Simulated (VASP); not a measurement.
# Li (R-3m) in VASP: notebook

Runs on Li. Level: r2SCAN. Tasks: single point.

Program: VASP 6.6.1. These are calculated values, not measurements. Logs are shortened: lines on timing, memory, paths and dates and some standing lists are left out, and cuts for length are marked.

## (1) The cell of the first run

The structure is trigonal, space group R-3m (No. 166). The conventional cell has a = 3.145 Å, b = 3.145 Å, c = 22.936 Å, α = 90.00°, β = 90.00°, γ = 120.00°. Within 4.1 Å of Li (site symmetry -3m) lie 12 Li at 3.13 to 3.15 Å. Within 4.1 Å of Li (site symmetry 3m) lie 12 Li at 3.13 to 3.15 Å.

## (2) Single point, r2SCAN (21.83 Å³/atom)

File POSCAR:

```
Li
1.0
    1.5726056544      0.9079442979      7.6454628822
   -1.5726056544      0.9079442979      7.6454628822
    0.0000000000     -1.8158885958      7.6454628822
Li
3
Direct
    0.0000000000      0.0000000000      0.0000000000
    0.2222259926      0.2222259926      0.2222259926
    0.7777740074      0.7777740074      0.7777740074
```

File INCAR.step1:

```
SYSTEM = Li
PREC     = Accurate       ! precision mode
ENCUT    = 520            ! plane-wave cutoff, eV
ISMEAR   = -1             ! smearing method
SIGMA    = 0.1            ! smearing width, eV
LREAL    = .False.        ! projectors in reciprocal space
LASPH    = .True.         ! aspherical terms in the spheres
NELM     = 100            ! most SCF steps
NBANDS   = 12             ! bands
GGA      = PE             ! functional
ALGO     = Normal         ! electronic algorithm
EDIFF    = 1E-4           ! SCF threshold, eV
LWAVE    = .True.         ! write WAVECAR
LCHARG   = .False.        ! write CHGCAR
```

File INCAR.step2:

```
SYSTEM = Li
PREC     = Accurate       ! precision mode
ENCUT    = 520            ! plane-wave cutoff, eV
EDIFF    = 1E-6           ! SCF threshold, eV
ISMEAR   = -1             ! smearing method
SIGMA    = 0.1            ! smearing width, eV
LREAL    = .False.        ! projectors in reciprocal space
LASPH    = .True.         ! aspherical terms in the spheres
NELM     = 100            ! most SCF steps
ALGO     = Normal         ! electronic algorithm
ISIF     = 2              ! what is computed and relaxed
LWAVE    = .False.        ! write WAVECAR
LCHARG   = .True.         ! write CHGCAR
METAGGA  = R2SCAN         ! meta-GGA
LMIXTAU  = .True.       
LELF     = .True.         ! ELF
LVHAR    = .True.       
NBANDS   = 12             ! bands
ISTART   = 1
```

File KPOINTS:

```
Automatic mesh
0
Gamma
  13 13 13
  0 0 0
```

Potentials or basis: VASP PAW PBE potentials, release 64 (Li_sv).

On the command line:

```
> cat potpaw_PBE.64/Li_sv/POTCAR > POTCAR
> cp INCAR.step1 INCAR
> mpirun -np 1 vasp_std > vasp.out
> cp INCAR.step2 INCAR
> mpirun -np 1 vasp_std > vasp.out
```

OUTCAR:

```text
SYSTEM = Li
   PREC = Accurate
   ENCUT = 520
   EDIFF = 1E-6
   ISMEAR = -1
   LREAL = .False.
   LASPH = .True.
   NELM = 100
   ISIF = 2
   METAGGA = R2SCAN
   ISTART = 1

 ion  position               nearest neighbor table
   1  0.000  0.000  0.000-
   2  0.222  0.222  0.222-
   3  0.778  0.778  0.778-

  LATTYP: Found a trigonal (rhomboedric) cell.
 ALAT       =     7.8581520776
 COS(alpha) =     0.9199006849

  Lattice vectors:

 A1 = (   1.5726056544,   0.9079442979,   7.6454628822)
 A2 = (  -1.5726056544,   0.9079442979,   7.6454628822)
 A3 = (   0.0000000000,  -1.8158885958,   7.6454628822)

Analysis of symmetry for initial positions (statically):
=====================================================================
 Subroutine PRICEL returns:
 Original cell was already a primitive cell.

 Routine SETGRP: Setting up the symmetry group for a
 trigonal (rhombohedral) supercell.

 Subroutine GETGRP returns: Found 12 space group operations
 (whereof 12 operations were pure point group operations)
 out of a pool of 12 trial point group operations.

The static configuration has the point symmetry D_3d.

Analysis of symmetry for dynamics (positions and initial velocities):
=====================================================================
 Subroutine PRICEL returns:
 Original cell was already a primitive cell.

 Routine SETGRP: Setting up the symmetry group for a
 trigonal (rhombohedral) supercell.

 Subroutine GETGRP returns: Found 12 space group operations
 (whereof 12 operations were pure point group operations)
 out of a pool of 12 trial point group operations.

The dynamic configuration has the point symmetry D_3d.

 Subroutine INISYM returns: Found 12 space group operations
 (whereof 12 operations are pure point group operations),
 and found     1 'primitive' translations

----------------------------------------------------------------------------------------

                                     Primitive cell

  volume of cell :      65.4989

  direct lattice vectors                    reciprocal lattice vectors
     1.572605654  0.907944298  7.645462882     0.317943662  0.183564859  0.043598843
    -1.572605654  0.907944298  7.645462882    -0.317943662  0.183564859  0.043598843
     0.000000000 -1.815888596  7.645462882     0.000000000 -0.367129717  0.043598843

  length of vectors
     7.858152078  7.858152078  7.858152078     0.369709465  0.369709465  0.369709465

  position of ions in fractional coordinates (direct lattice)
     0.000000000  0.000000000  0.000000000
     0.222225993  0.222225993  0.222225993
     0.777774007  0.777774007  0.777774007

  ion indices of the primitive-cell ions
   primitive index   ion index
                 1           1
                 2           2
                 3           3

----------------------------------------------------------------------------------------

 KPOINTS: Automatic mesh

Automatic generation of k-mesh.
 Grid dimensions read from file:
 generate k-points for:   13   13   13

 Generating k-lattice:

  Cartesian coordinates                     Fractional coordinates (reciprocal lattice)
     0.024457205  0.014120374  0.003353757     0.076923077  0.000000000  0.000000000
    -0.024457205  0.014120374  0.003353757     0.000000000  0.076923077  0.000000000
     0.000000000 -0.028240747  0.003353757     0.000000000  0.000000000  0.076923077

  Length of vectors
     0.028439190  0.028439190  0.028439190

  Shift w.r.t. Gamma in fractional coordinates (k-lattice)
     0.000000000  0.000000000  0.000000000

 Subroutine IBZKPT returns following result:
 ===========================================

 Found    231 irreducible k-points:

 Following reciprocal coordinates:
            Coordinates               Weight
  0.000000  0.000000  0.000000      1.000000
  0.076923  0.000000  0.000000      6.000000
  0.153846 -0.000000  0.000000      6.000000
  0.230769 -0.000000  0.000000      6.000000
  0.307692 -0.000000  0.000000      6.000000
  0.384615 -0.000000  0.000000      6.000000
[... 16 lines left out ...]
  0.384615  0.153846  0.000000     12.000000
  0.461538  0.153846  0.000000     12.000000
 [... further k-points ...]
   k-points           NKPTS =    231   k-points in BZ     NKDIM =    231   number of bands    NBANDS=     12
   number of dos      NEDOS =    301   number of ions     NIONS =      3
   total plane-waves  NPLWV = 216000
   dimension x,y,z NGX =    60 NGY =   60 NGZ =   60
   dimension x,y,z NGXF=   120 NGYF=  120 NGZF=  120
   ions per type =               3
   NGX,Y,Z   is equivalent  to a cutoff of  12.69, 12.69, 12.69 a.u.
   NGXF,Y,Z  is equivalent  to a cutoff of  25.39, 25.39, 25.39 a.u.
 SYSTEM =  Li
   PREC   = accura    normal or accurate (medium, high low for compatibility)
   ISTART =      1    job   : 0-new  1-cont  2-samecut
   ICHARG =      0    charge: 1-file 2-atom 10-const
   ISPIN  =      1    spin polarized calculation?
   LNONCOLLINEAR =      F non collinear calculations
   LSORBIT =      F    spin-orbit coupling
   LASPH  =      T    aspherical Exc in radial PAW
   ENCUT  =  520.0 eV  38.22 Ry    6.18 a.u.  14.61 14.61 14.61*2*pi/ulx,y,z
   NELM   =    100;   NELMIN=  2; NELMDL=  0     # of ELM steps
   EDIFF  = 0.1E-05   stopping-criterion for ELM
   LREAL  =      F    real-space projection
   EDIFFG = 0.1E-04   stopping-criterion for IOM
   NSW    =      0    number of steps for IOM
   IBRION =     -1    ionic relax: 0-MD 1-quasi-New 2-CG
   NFREE  =      0    steps in history (QN), initial steepest desc. (CG)
   ISIF   =      2    stress and relaxation
   ISYM   =      2    0-nonsym 1-usesym 2-fastsym
   POTIM  = 0.5000    time-step for ionic-motion
   TEBEG  =    0.0;   TEEND  =   0.0 temperature during run
   PSTRESS=    0.0 pullay stress
   NELECT =       9.0000    total number of electrons
   NUPDOWN=      -1.0000    fix difference up-down
   EMIN   =  10.00;   EMAX   =-10.00  energy-range for DOS
   EFERMI =   0.00;   METHOD = LEGACY
   ISMEAR =    -1;   SIGMA  =   0.10  broadening in eV -4-tet -1-fermi 0-gaus
   EFERMI_NEDOS =   21; number of points for ismear=-14 and -15
   IALGO  =     38    algorithm
   IMIX   =      4    mixing-type and parameters
     AMIX     =   0.40;   BMIX     =  1.00
     AMIX_MAG =   1.60;   BMIX_MAG =  1.00
  volume/ion in A,a.u.               =      21.83       147.34
  Fermi-wavevector in a.u.,A,eV,Ry     =   0.844781  1.596405  9.709873  0.713656
  Thomas-Fermi vector in A             =   1.959865
   LORBIT       =      0    0 simple, 1 ext, 2 COOP (PROOUT), +10 PAW based schemes
   METAGGA = R2SCAN    functional components
   LHFCALC =     F    Hartree Fock is set to
   AEXX    =    0.0000 exact exchange contribution
   IVDW    =     0    specifies the selected vdW correction
   LEPSILON=     F    determine dielectric tensor
   LRPA    =     F    only Hartree local field effects (RPA)
 non-spin polarized calculation
  energy-cutoff  :      520.00
  volume of cell :       65.50
 maximum number of plane-waves:      1781
   NGX = 29   NGY = 29   NGZ = 29

 number of electron       9.0000009 magnetization

 Free energy of the ion-electron system (eV)
  ---------------------------------------------------
  ext. energy  EPLUGINS =         0.00000000
  ---------------------------------------------------
  free energy    TOTEN  =        -7.16845554 eV

  energy without entropy =       -7.11964513  energy(sigma->0) =       -7.14405033

 E-fermi :   0.4578     XC(G=0):  -7.2555

 val. band max:        0.4571273949   @ k =  -0.4615   0.4615   0.0769
 cond. band min:       0.4601125551   @ k =  -0.3846   0.1538   0.0000
 fundamental gap:      0.0029851602
 Fermi energy:         0.4578311834

 k-point     1 :       0.0000    0.0000    0.0000
  band No.  band energies     occupation
      1     -47.8273      2.00000
      2     -47.8168      2.00000
      3     -47.8160      2.00000
      4      -3.2848      2.00000
      5      -1.2004      2.00000
      6      -1.1999      2.00000
      7       6.4121      0.00000
      8       6.4142      0.00000
      9      13.8932      0.00000
     10      13.8932      0.00000
     11      14.0610      0.00000
     12      14.0610      0.00000

 k-point     2 :       0.0769    0.0000    0.0000
  band No.  band energies     occupation
      1     -47.8265      2.00000
      2     -47.8165      2.00000
      3     -47.8155      2.00000
      4      -3.1846      2.00000
      5      -1.1983      2.00000
      6      -0.9914      2.00000
      7       6.2426      0.00000
      8       6.7029      0.00000
      9      12.5977      0.00000
     10      13.0745      0.00000
     11      13.4247      0.00000
     12      13.6006      0.00000

 k-point     3 :       0.1538   -0.0000    0.0000
  band No.  band energies     occupation
      1     -47.8245      2.00000
      2     -47.8155      2.00000
      3     -47.8141      2.00000
      4      -2.8847      2.00000
      5      -0.9904      2.00000
      6      -0.5706      1.99993
      7       6.1586      0.00000
      8       7.1014      0.00000
      9      10.5474      0.00000
     10      11.5605      0.00000
     11      12.0350      0.00000
     12      12.5682      0.00000

 k-point     4 :       0.2308   -0.0000    0.0000
  band No.  band energies     occupation
      1     -47.8216      2.00000
      2     -47.8141      2.00000
      3     -47.8125      2.00000
      4      -2.3850      2.00000
      5      -0.5848      1.99994
      6       0.0551      1.96499
      7       6.0007      0.00000
      8       7.4230      0.00000
      9       8.8007      0.00000
     10       9.6999      0.00000
     11      11.1548      0.00000
     12      11.5951      0.00000

 k-point     5 :       0.3077   -0.0000    0.0000
  band No.  band energies     occupation
      1     -47.8184      2.00000
      2     -47.8124      2.00000
      3     -47.8109      2.00000
      4      -1.6894      2.00000
      5       0.0006      1.97955
      6       0.8539      0.03739
      7       5.2558      0.00000
      8       6.7248      0.00000
      9       8.1911      0.00000
     10       8.7334      0.00000
     11       9.8137      0.00000
     12      10.4930      0.00000
[... 228 lines left out ...]
      1     -47.8225      2.00000
      2     -47.8154      2.00000
      3     -47.8125      2.00000
      4      -2.5588      2.00000
      5      -0.9795      2.00000
      6       0.0782      1.95609
      7       5.7020      0.00000
      8       7.7795      0.00000
      9       9.6728      0.00000
     10      10.0895      0.00000
     11      10.5940      0.00000
     12      12.0747      0.00000

 k-point    22 :       0.3077    0.1538    0.0000
  band No.  band energies     occupation
      1     -47.8199      2.00000
      2     -47.8140      2.00000
      3     -47.8111      2.00000
      4      -2.0493      2.00000
      5      -0.5734      1.99993
      6       0.7143      0.14291
      7       5.6704      0.00000
      8       7.8105      0.00000
      9       8.1986      0.00000
     10       8.8527      0.00000
     11       9.4379      0.00000
     12      10.9535      0.00000

 k-point    23 :       0.3846    0.1538    0.0000
  band No.  band energies     occupation
      1     -47.8170      2.00000
      2     -47.8125      2.00000
      3     -47.8099      2.00000
      4      -1.3417      2.00000
      5       0.0203      1.97513
      6       1.5262      0.00005
      7       5.2749      0.00000
      8       6.7656      0.00000
      9       7.2050      0.00000
     10       7.8648      0.00000
     11       8.6054      0.00000
     12      10.0595      0.00000

 k-point    24 :       0.4615    0.1538    0.0000
  band No.  band energies     occupation
      1     -47.8143      2.00000
      2     -47.8111      2.00000
      3     -47.8092      2.00000
      4      -0.4517      1.99978
      5       0.7694      0.08493
      6       2.3023      0.00000
      7       4.2373      0.00000
      8       5.7052      0.00000
      9       6.4821      0.00000
     10       6.9084      0.00000
     11       8.1218      0.00000
     12       9.5291      0.00000

 [... further k-points ...]

------------------------ aborting loop because EDIFF is reached ----------------------------------------

  FORCE on cell =-STRESS in cart. coord.  units (eV):
  Direction    XX          YY          ZZ          XY          YZ          ZX
  --------------------------------------------------------------------------------------
  -------------------------------------------------------------------------------------
  Total       -0.2892667     -0.2892667     -0.2190039      0.0000000      0.0000000      0.0000000
  in kB       -7.0757910     -7.0757910     -5.3570829      0.0000000      0.0000000      0.0000000
  external PRESSURE =      -6.5028883 kB  Pullay stress =       0.0000000 kB

 VOLUME and BASIS-vectors are now :
 -----------------------------------------------------------------------------
  energy-cutoff  :      520.00
  volume of cell :       65.50
      direct lattice vectors                 reciprocal lattice vectors
     1.572605654  0.907944298  7.645462882     0.317943662  0.183564859  0.043598843
    -1.572605654  0.907944298  7.645462882    -0.317943662  0.183564859  0.043598843
     0.000000000 -1.815888596  7.645462882     0.000000000 -0.367129717  0.043598843

 POSITION                                       TOTAL-FORCE (eV/Angst)
 -----------------------------------------------------------------------------------
      0.00000      0.00000      0.00000         0.000000     -0.000000     -0.000000
      0.00000      0.00000      5.09706        -0.000000      0.000000     -0.005217
      0.00000      0.00000     17.83933        -0.000000     -0.000000      0.005217
 -----------------------------------------------------------------------------------
    total drift:                                0.000000     -0.000000      0.000000

  FREE ENERGIE OF THE ION-ELECTRON SYSTEM (eV)
  ---------------------------------------------------
  free  energy   TOTEN  =        -7.1684555378 eV

  energy  without entropy=       -7.1196451286  energy(sigma->0) =       -7.14405033
```

It took 44 min on 1 thread of Intel Xeon 6975P-C (Granite Rapids), shared host; peak memory 0.55 GiB.

What came out:

- Free energy: -7.1685 eV
- Largest force: 0.005 eV/Å
- Band gap on the k mesh: zero (an odd number of electrons rules out a gap without spin polarisation)

Forces on the atoms (eV/Å):
```
Li   0.000  0.000  0.000
Li   0.000  0.000 -0.005
Li   0.000  0.000  0.005
```

Levels at points of the mesh, in eV from the Fermi level:
| k point | band 1 | band 2 | band 3 | band 4 | band 5 | band 6 | band 7 | band 8 | band 9 | band 10 |
| --- | --- | --- | --- | --- | --- | --- | --- | --- | --- | --- |
| (0.00, 0.00, 0.00) | -48.29 | -48.27 | -48.27 | -3.74 | -1.66 | -1.66 | 5.95 | 5.96 | 13.44 | 13.44 |

Caveat: the cutoff is under 1.25 times the usual one of these potentials, so pressure, stress and relaxed cells hold a basis-set (Pulay) error; the PAW data sets were made with another functional, which shifts forces and pressure a little.

[end of part 1 of 2]
